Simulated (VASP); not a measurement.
Wanted: the native input for a VASP 6.6.1 run.

| Property | Result |
| --- | --- |
| Task | single point |
| Functional | PBE |
| Dispersion | D3(BJ) |
| Potentials or basis | VASP PAW PBE potentials, release 64 (Hg, Te) |
| Cutoff | 520 eV |
| k mesh | 12 × 12 × 4 |
| Occupations | gaussian, width 0.02 eV |
| Spin | no spin polarisation |
| Dipole correction | no |
| Further INCAR settings | ALGO = Normal; EDIFF = 1e-06; NBANDS = 36 |

The structure of HgTe lies in POSCAR:

```
HgTe
1.0
    4.3428702866      0.0000000000      0.0000000000
   -2.1714351433      3.7610359935      0.0000000000
    0.0000000000      0.0000000000     10.4958079480
Hg Te
3 3
Direct
    0.6516850543      0.6516850543      0.0000000000
    0.3483149457      0.0000000000      0.6666666667
    0.0000000000      0.3483149457      0.3333333333
    0.5504499945      0.5504499945      0.5000000000
    0.4495500055      0.0000000000      0.1666666667
    0.0000000000      0.4495500055      0.8333333333
```

This cell differs from its parent crystal: biaxial strain in the a-b plane: -4.0 %.

These files were run (other wordings do the same):

INCAR

```
SYSTEM = HgTe
PREC     = Accurate       ! precision mode
ENCUT    = 520            ! plane-wave cutoff, eV
EDIFF    = 1E-6           ! SCF threshold, eV
ISMEAR   = 0              ! smearing method
SIGMA    = 0.02           ! smearing width, eV
LREAL    = .FALSE.        ! projectors in reciprocal space
LASPH    = .TRUE.         ! aspherical terms in the spheres
NELM     = 60             ! most SCF steps
ALGO     = Normal         ! electronic algorithm
ISIF     = 2              ! what is computed and relaxed
LWAVE    = .FALSE.        ! write WAVECAR
LCHARG   = .TRUE.         ! write CHGCAR
GGA      = PE             ! functional
IVDW     = 12             ! dispersion correction
LELF     = .TRUE.         ! ELF
LVHAR    = .TRUE.       
NBANDS   = 36             ! bands
```

KPOINTS

```
Automatic mesh
0
G
  12 12 4
  0 0 0
```

Potentials or basis: VASP PAW PBE potentials, release 64 (Hg, Te).

Run with:

```bash
$ cat potpaw_PBE.64/Hg/POTCAR potpaw_PBE.64/Te/POTCAR > POTCAR
$ mpirun -np 1 vasp_std > vasp.out
```

It gave:

The pressure is 2.6 GPa, the largest force is 0.208 eV/Å and the band gap on the k mesh is 0.09 eV, indirect (least direct gap 0.58 eV). The dispersion energy per atom is -0.439 eV.

Caveat: the cell differs from its parent crystal (biaxial strain in the a-b plane: -4.0 %); spin-orbit coupling is left out, which moves the levels of the heavy elements.

Run time: 3.8 min on 1 thread of AMD EPYC 9R45 96-Core Processor (Zen 5), on a shared host, peak memory 0.46 GiB.
